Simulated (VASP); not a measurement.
Here is a VASP 6.6.1 calculation.

INCAR

```
  ALGO = Normal
  EDIFF = 1E-6
  ENCUT = 400
  GGA = PE
  GGA_COMPAT = False
  ISIF = 2
  ISMEAR = 1
  LASPH = True
  LCHARG = True
  LELF = True
  LREAL = False
  LVHAR = True
  LWAVE = False
  NBANDS = 32
  NELM = 120
  PREC = Accurate
  SIGMA = 0.0895
```

The input KPOINTS:

```
k-points
0
Gamma
  4 4 2
```

Contents of POSCAR:

```
Bi2TeSe2
1.0
    4.2211120000     -0.0361730000     -0.0276040000
   -2.1418830000      3.5518880000      0.0514870000
   -2.1850910000      1.2970550000     10.1655050000
Bi Se Te
2 2 1
Direct
    0.4314815085      0.6369972306      0.1902896648
    0.6282930896      0.4600067700      0.8024923537
    0.2007524714      0.8036770824      0.6260033957
    0.8382787845      0.2440494102      0.3514761417
    0.0366064756      1.0072834729      0.0109664479
```

Potentials or basis: VASP PAW PBE potentials, release 64 (Bi_d, Se, Te).

Run with:

```sh
$ cat potpaw_PBE.64/Bi_d/POTCAR potpaw_PBE.64/Se/POTCAR potpaw_PBE.64/Te/POTCAR > POTCAR
$ mpirun -np 1 vasp_std > vasp.out
```

Q: Estimate the largest force.

A: 1.944 eV/Å.

Q: Estimate the pressure.

A: 3.6 GPa.

Q: Predict the band gap on the k mesh.

A: 0.66 eV.

Stress tensor (GPa, compression positive):
```
 3.68  0.80 -1.06
 0.80  4.62 -0.80
-1.06 -0.80  2.51
```

Caveat: the k points lie up to 0.44 Å⁻¹ apart; spin-orbit coupling is left out, which moves the levels of the heavy elements; forces of over 1 eV/Å act on the atoms, so gaps and moduli don't describe the material at rest. A k mesh can miss the band edges.

The PBE single point behind this (5 atoms in its input) took 62 s on one MPI rank of Intel Xeon (Emerald Rapids). The host was shared with other jobs, which can slow a run.
